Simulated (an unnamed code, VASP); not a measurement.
One calculation of GeCl2, two programs

```
CELL_PARAMETERS angstrom
3.94106 0.00000 0.00000
-1.97053 3.41306 0.00000
0.00000 0.00000 6.79133
ATOMIC_POSITIONS crystal
Ge 0.00000 0.00000 0.00000
Cl 0.33333 0.66667 0.21639
Cl 0.66667 0.33333 0.78361
```

Alike in both runs: task electric field gradients; functional PBE; k mesh 13 × 13 × 7; occupations fermi-dirac, width 0.08 eV; no spin polarisation.

|  | VASP | unnamed code |
| --- | --- | --- |
| version | VASP 6.6.1 | unnamed code |
| potentials or method | VASP PAW PBE potentials, release 64 (Ge_d, Cl) | PAW with the unnamed code's default frozen-core files, scalar-relativistic |
| plane-wave cutoff (eV) | 520 | 420 |
| valence electrons in the cell | 28 | 28 |

VASP gave:

- pressure (GPa): 0.0
- size of Vzz on the site where it differs most (V/Å²): 14.1

**Question.** What did the unnamed code give for the same quantities?

**Answer.** Pressure (GPa): 0.0; size of Vzz on the site where it differs most (V/Å²): 14.8.

Run times:

|  | VASP | unnamed code |
| --- | --- | --- |
| wall time | not given | 22 s |
| run on | 1 core | 1 thread |
| processor | AMD EPYC 9R45 (Zen 5) | not recorded |
| launch command | `mpirun -np 1 vasp_std > vasp.out` | `dft run input.yaml --threads 1 --pin off --max-ram 3072MiB --backend cpu --events-out ev --progress --plain --runs-dir out` |

Each run was timed once on a host shared with other jobs, which can slow it. A time includes anything else that the run computed. The unnamed code was a development build.
